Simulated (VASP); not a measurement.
# InP (Fm-3m) in VASP: elastic constants with PBEsol

Aim: the elastic constants of InP with PBEsol.

Program: VASP 6.6.1. These are calculated values, not measurements. Logs are shortened: lines on timing, memory, paths and dates and some standing lists are left out, and cuts for length are marked.

## Step 1: The cell of the first run

It takes space group Fm-3m (No. 225, cubic). The conventional cell has a = 5.155 Å, b = 5.155 Å, c = 5.155 Å, α = 90.00°, β = 90.00°, γ = 90.00°. In (site symmetry m-3m) has 6 P at 2.58 Å within 3.4 Å. P (site symmetry m-3m) has 6 In at 2.58 Å within 3.4 Å.

## Step 2: Elastic constants, PBEsol

File INCAR:

```
SYSTEM = InP
  ALGO = Normal
  EDIFF = 1E-8
  ENCUT = 600
  GGA = PS
  IBRION = 6
  ISIF = 3
  ISMEAR = -1
  LASPH = .TRUE.
  LCHARG = .TRUE.
  LREAL = .FALSE.
  LWAVE = .FALSE.
  NBANDS = 16
  NELM = 60
  NFREE = 2
  NSW = 1
  POTIM = 0.015
  PREC = Accurate
  SIGMA = 0.15
```

File KPOINTS:

```
k-points
0
G
  14 14 14
  0 0 0
```

File POSCAR:

```
InP
1.0
    0.0000000000      2.5772686321      2.5772686321
    2.5772686321      0.0000000000      2.5772686321
    2.5772686321      2.5772686321      0.0000000000
In P
1 1
Direct
    0.0000000000      0.0000000000      0.0000000000
    0.5000000000      0.5000000000      0.5000000000
```

Potentials or basis: VASP PAW PBE potentials, release 64 (In_d, P).

Launch:

```sh
cat potpaw_PBE.64/In_d/POTCAR potpaw_PBE.64/P/POTCAR > POTCAR
mpirun -np 1 vasp_std > vasp.out
```

OUTCAR:

```text
SYSTEM = InP
   EDIFF = 1E-8
   ENCUT = 600
   GGA = PS
   IBRION = 6
   ISIF = 3
   ISMEAR = -1
   LASPH = .TRUE.
   LREAL = .FALSE.
   NELM = 60
   NFREE = 2
   NSW = 1
   POTIM = 0.015
   PREC = Accurate

 ion  position               nearest neighbor table
   1  0.000  0.000  0.000-   2 2.58   2 2.58   2 2.58   2 2.58   2 2.58   2 2.58
   2  0.500  0.500  0.500-   1 2.58   1 2.58   1 2.58   1 2.58   1 2.58   1 2.58

  LATTYP: Found a face centered cubic cell.
 ALAT       =     5.1545372642

  Lattice vectors:

 A1 = (   0.0000000000,   2.5772686321,   2.5772686321)
 A2 = (   2.5772686321,   0.0000000000,   2.5772686321)
 A3 = (   2.5772686321,   2.5772686321,   0.0000000000)

Analysis of symmetry for initial positions (statically):
=====================================================================
 Subroutine PRICEL returns:
 Original cell was already a primitive cell.

 Routine SETGRP: Setting up the symmetry group for a
 face centered cubic supercell.

 Subroutine GETGRP returns: Found 48 space group operations
 (whereof 48 operations were pure point group operations)
 out of a pool of 48 trial point group operations.

The static configuration has the point symmetry O_h .

Analysis of symmetry for dynamics (positions and initial velocities):
=====================================================================
 Subroutine PRICEL returns:
 Original cell was already a primitive cell.

 Routine SETGRP: Setting up the symmetry group for a
 face centered cubic supercell.

 Subroutine GETGRP returns: Found 48 space group operations
 (whereof 48 operations were pure point group operations)
 out of a pool of 48 trial point group operations.

The dynamic configuration has the point symmetry O_h .

 Subroutine INISYM returns: Found 48 space group operations
 (whereof 48 operations are pure point group operations),
 and found     1 'primitive' translations

----------------------------------------------------------------------------------------

                                     Primitive cell

  volume of cell :      34.2381

  direct lattice vectors                    reciprocal lattice vectors
     0.000000000  2.577268632  2.577268632    -0.194003836  0.194003836  0.194003836
     2.577268632  0.000000000  2.577268632     0.194003836 -0.194003836  0.194003836
     2.577268632  2.577268632  0.000000000     0.194003836  0.194003836 -0.194003836

  length of vectors
     3.644808253  3.644808253  3.644808253     0.336024500  0.336024500  0.336024500

  position of ions in fractional coordinates (direct lattice)
     0.000000000  0.000000000  0.000000000
     0.500000000  0.500000000  0.500000000

  ion indices of the primitive-cell ions
   primitive index   ion index
                 1           1
                 2           2

----------------------------------------------------------------------------------------

 KPOINTS: k-points

Automatic generation of k-mesh.
 Grid dimensions read from file:
 generate k-points for:   14   14   14

 Generating k-lattice:

  Cartesian coordinates                     Fractional coordinates (reciprocal lattice)
    -0.013857417  0.013857417  0.013857417     0.071428571  0.000000000  0.000000000
     0.013857417 -0.013857417  0.013857417     0.000000000  0.071428571  0.000000000
     0.013857417  0.013857417 -0.013857417     0.000000000  0.000000000  0.071428571

  Length of vectors
     0.024001750  0.024001750  0.024001750

  Shift w.r.t. Gamma in fractional coordinates (k-lattice)
     0.000000000  0.000000000  0.000000000

 Subroutine IBZKPT returns following result:
 ===========================================

 Found    104 irreducible k-points:

 Following reciprocal coordinates:
            Coordinates               Weight
  0.000000  0.000000  0.000000      1.000000
  0.071429  0.000000  0.000000      8.000000
  0.142857  0.000000  0.000000      8.000000
  0.214286  0.000000  0.000000      8.000000
  0.285714  0.000000  0.000000      8.000000
  0.357143  0.000000  0.000000      8.000000
[... 16 lines left out ...]
  0.214286  0.142857  0.000000     24.000000
  0.285714  0.142857  0.000000     24.000000
 [... further k-points ...]
   k-points           NKPTS =    104   k-points in BZ     NKDIM =    104   number of bands    NBANDS=     16
   number of dos      NEDOS =    301   number of ions     NIONS =      2
   total plane-waves  NPLWV =  27000
   dimension x,y,z NGX =    30 NGY =   30 NGZ =   30
   dimension x,y,z NGXF=    60 NGYF=   60 NGZF=   60
[... 23 lines left out ...]
   PSTRESS=    0.0 pullay stress
   NELECT =      18.0000    total number of electrons
   NUPDOWN=      -1.0000    fix difference up-down
   EMIN   =  10.00;   EMAX   =-10.00  energy-range for DOS
   EFERMI =   0.00;   METHOD = LEGACY
   ISMEAR =    -1;   SIGMA  =   0.15  broadening in eV -4-tet -1-fermi 0-gaus
   EFERMI_NEDOS =   21; number of points for ismear=-14 and -15
   IALGO  =     38    algorithm
   IMIX   =      4    mixing-type and parameters
     AMIX     =   0.40;   BMIX     =  1.00
     AMIX_MAG =   1.60;   BMIX_MAG =  1.00
  volume/ion in A,a.u.               =      17.12       115.52
  Fermi-wavevector in a.u.,A,eV,Ry     =   1.321283  2.496864 23.752913  1.745790
  Thomas-Fermi vector in A             =   2.451048
   LORBIT       =      0    0 simple, 1 ext, 2 COOP (PROOUT), +10 PAW based schemes
   GGA     = PS    functional components
   LHFCALC =     F    Hartree Fock is set to
   AEXX    =    0.0000 exact exchange contribution
   IVDW    =     0    specifies the selected vdW correction
   LEPSILON=     F    determine dielectric tensor
   LRPA    =     F    only Hartree local field effects (RPA)
 finite differences with symmetry
 non-spin polarized calculation
  energy-cutoff  :      600.00
  volume of cell :       34.24
 maximum number of plane-waves:      1163
 NGX is ok and might be reduce to    30

--------------------------------------- Ionic step        1  -------------------------------------------

 number of electron      17.9999996 magnetization

 Free energy of the ion-electron system (eV)
  ---------------------------------------------------
  ext. energy  EPLUGINS =         0.00000000
  ---------------------------------------------------
  free energy    TOTEN  =        -8.44746254 eV

  energy without entropy =       -8.39108366  energy(sigma->0) =       -8.41927310

------------------------ aborting loop because EDIFF is reached ----------------------------------------

  FORCE on cell =-STRESS in cart. coord.  units (eV):
  Direction    XX          YY          ZZ          XY          YZ          ZX
  --------------------------------------------------------------------------------------
  -------------------------------------------------------------------------------------
  Total        4.7234960      4.7234960      4.7234960      0.0000000     -0.0000000      0.0000000
  in kB      221.0370483    221.0370483    221.0370483      0.0000000     -0.0000000      0.0000000
  external PRESSURE =     221.0370483 kB  Pullay stress =       0.0000000 kB
[... 89 lines left out ...]
  FREE ENERGIE OF THE ION-ELECTRON SYSTEM (eV)
  ---------------------------------------------------
  free  energy   TOTEN  =        -8.3676513183 eV

  energy  without entropy=       -8.3123574013  energy(sigma->0) =       -8.34000436

 E-fermi :  10.1599     XC(G=0): -11.6454

 val. band max:       10.1096289646   @ k =   0.5000   0.3571   0.0714
 cond. band min:      10.1620091904   @ k =   0.3571   0.0000   0.0000
 fundamental gap:      0.0523802258
 Fermi energy:        10.1598673486

 k-point     1 :       0.0000    0.0000    0.0000
  band No.  band energies     occupation
      1      -4.4854      2.00000
      2      -4.4678      2.00000
      3      -4.4423      2.00000
      4      -4.4422      2.00000
      5      -4.4198      2.00000
      6      -3.8963      2.00000
[... 435 lines left out ...]
      5      -4.3226      2.00000
      6      -2.6170      2.00000
[... 8 lines left out ...]
     15      20.8534      0.00000
     16      21.3275      0.00000

 [... further k-points ...]

[... ionic steps 4 to 14 ...]

--------------------------------------- Ionic step       15  -------------------------------------------

 number of electron      17.9999998 magnetization

------------------------ aborting loop because EDIFF is reached ----------------------------------------
[... 67 lines left out ...]
--------------------------------------- Ionic step       17  -------------------------------------------

 number of electron      17.9999996 magnetization

 Free energy of the ion-electron system (eV)
  ---------------------------------------------------
  ext. energy  EPLUGINS =         0.00000000
  ---------------------------------------------------
  free energy    TOTEN  =        -8.44672608 eV

  energy without entropy =       -8.39033923  energy(sigma->0) =       -8.41853265

 E-fermi :   9.9229     XC(G=0): -11.5714

 val. band max:        9.9005797174   @ k =   0.3571   0.0000   0.0000
 cond. band min:       9.9851671112   @ k =   0.3571   0.0714   0.5000
 fundamental gap:      0.0845873938
 Fermi energy:         9.9229384376

 k-point     1 :       0.0000    0.0000    0.0000
  band No.  band energies     occupation
      1      -4.6633      2.00000
      2      -4.6629      2.00000
      3      -4.6261      2.00000
      4      -4.6261      2.00000
      5      -4.6260      2.00000
      6      -3.9882      2.00000
[... 476 lines left out ...]
  FREE ENERGIE OF THE ION-ELECTRON SYSTEM (eV)
  ---------------------------------------------------
  free  energy   TOTEN  =        -8.4467260798 eV

  energy  without entropy=       -8.3903392272  energy(sigma->0) =       -8.41853265

 INTERNAL STRAIN TENSORS FROM STRAINED CELLS
 ============================================

 INTERNAL STRAIN TENSOR FOR ION    1 for displacements in x,y,z  (eV/Angst):
          X           Y           Z          XY          YZ          ZX
  --------------------------------------------------------------------------------
  x     0.00000    -0.00000    -0.00000    -0.00000     0.00000     0.00000
  y    -0.00000     0.00000     0.00000    -0.00000     0.00000     0.00000
  z     0.00000     0.00000     0.00000     0.00000    -0.00000     0.00000

 INTERNAL STRAIN TENSORS FROM DISPLACED ATOMS
 ============================================

 INTERNAL STRAIN TENSOR FOR ION    1 for displacements in x,y,z  (eV/Angst):
          X           Y           Z          XY          YZ          ZX
  --------------------------------------------------------------------------------
  x     0.00000     0.00000     0.00000     0.00000     0.00000     0.00000
  y     0.00000     0.00000     0.00000     0.00000     0.00000     0.00000
  z     0.00000     0.00000     0.00000     0.00000     0.00000     0.00000

 INTERNAL STRAIN TENSOR FOR ION    2 for displacements in x,y,z  (eV/Angst):
          X           Y           Z          XY          YZ          ZX
  --------------------------------------------------------------------------------
  x     0.00000     0.00000     0.00000     0.00000     0.00000     0.00000
  y     0.00000     0.00000     0.00000     0.00000     0.00000     0.00000
  z     0.00000     0.00000     0.00000     0.00000     0.00000     0.00000

 Eigenvectors and eigenvalues of the dynamical matrix
 ----------------------------------------------------

   1 f  =    8.101139 THz    50.900955 2PiTHz  270.224898 cm-1    33.503602 meV
             X         Y         Z           dx          dy          dz
      0.000000  0.000000  0.000000     0.000000    0.000000   -0.460755
      2.577269  2.577269  2.577269     0.000000    0.000000    0.887527
[... 21 lines left out ...]
   6 f/i=    0.001538 THz     0.009662 2PiTHz    0.051294 cm-1     0.006360 meV
             X         Y         Z           dx          dy          dz
      0.000000  0.000000  0.000000    -0.050606   -0.190335    0.865399
      2.577269  2.577269  2.577269    -0.026272   -0.098812    0.449267

--------------------------------------------------------------------------------------------------------

 ELASTIC MODULI CONTR FROM IONIC RELAXATION (kBar)
 Direction    XX          YY          ZZ          XY          YZ          ZX
 --------------------------------------------------------------------------------
 XX           0.0000      0.0000      0.0000      0.0000      0.0000      0.0000
 YY           0.0000      0.0000      0.0000      0.0000      0.0000      0.0000
 ZZ           0.0000      0.0000      0.0000      0.0000      0.0000      0.0000
 XY           0.0000      0.0000      0.0000      0.0000      0.0000      0.0000
 YZ           0.0000      0.0000      0.0000      0.0000      0.0000      0.0000
 ZX           0.0000      0.0000      0.0000      0.0000      0.0000      0.0000
 --------------------------------------------------------------------------------

 TOTAL ELASTIC MODULI (kBar)
 Direction    XX          YY          ZZ          XY          YZ          ZX
 --------------------------------------------------------------------------------
 XX        3322.9889    683.8208    683.8208     -0.0000      0.0000      0.0000
 YY         683.8208   3322.9889    683.8208      0.0000      0.0000     -0.0000
 ZZ         683.8208    683.8208   3322.9889      0.0000     -0.0000     -0.0000
 XY          -0.0000      0.0000      0.0000    335.6961      0.0000     -0.0000
 YZ           0.0000      0.0000     -0.0000      0.0000    335.6961      0.0000
 ZX           0.0000     -0.0000     -0.0000     -0.0000      0.0000    335.6961
 --------------------------------------------------------------------------------
```

Wall time 2 h (1 thread of Intel Xeon 8259CL, shared host); peak memory 0.85 GiB.

Results:

* Elastic constants C11, C12, C44: 354, 90, 34 GPa
* Voigt bulk modulus: 178 GPa
* Highest phonon frequency at Γ, LO-TO splitting left out: 270 cm⁻¹

Phonon frequencies in cm⁻¹ (negative: imaginary):
```tsv
q point	frequencies
(0.000, 0.000, 0.000)	0 0 0 270 270 270
```

Elastic tensor in Voigt notation (GPa, in the Cartesian axes of the cell as first typed):
```
354  90  90   0   0   0
 90 354  90   0   0   0
 90  90 354   0   0   0
  0   0   0  34   0   0
  0   0   0   0  34   0
  0   0   0   0   0  34
```

Clamped-ion elastic tensor (GPa):
```
354  90  90   0   0   0
 90 354  90   0   0   0
 90  90 354   0   0   0
  0   0   0  34   0   0
  0   0   0   0  34   0
  0   0   0   0   0  34
```

Note on the elastic constants: the cell is under a pressure of 22.1 GPa, the mean of the first three numbers on the first "in kB" line of OUTCAR. VASP's IBRION = 6 tables leave the pressure out of the nine constants of the upper-left block (C11, C12, …, C33). This is a convention, and it matters only for a stressed cell: the moduli and the test of stability need the slopes of stress against strain, which include it. So 22.1 GPa was added to those nine, and the others, such as C44, are unchanged. That makes C11 354 GPa in place of 332, and the Voigt bulk modulus 178 GPa in place of 156. The table in the OUTCAR excerpt is as VASP printed it.

Caveat: the cell is under stress, which shifts elastic constants; the PAW data sets were made with another functional, which shifts forces and pressure a little; spin-orbit coupling is left out, which moves the levels of the heavy elements.
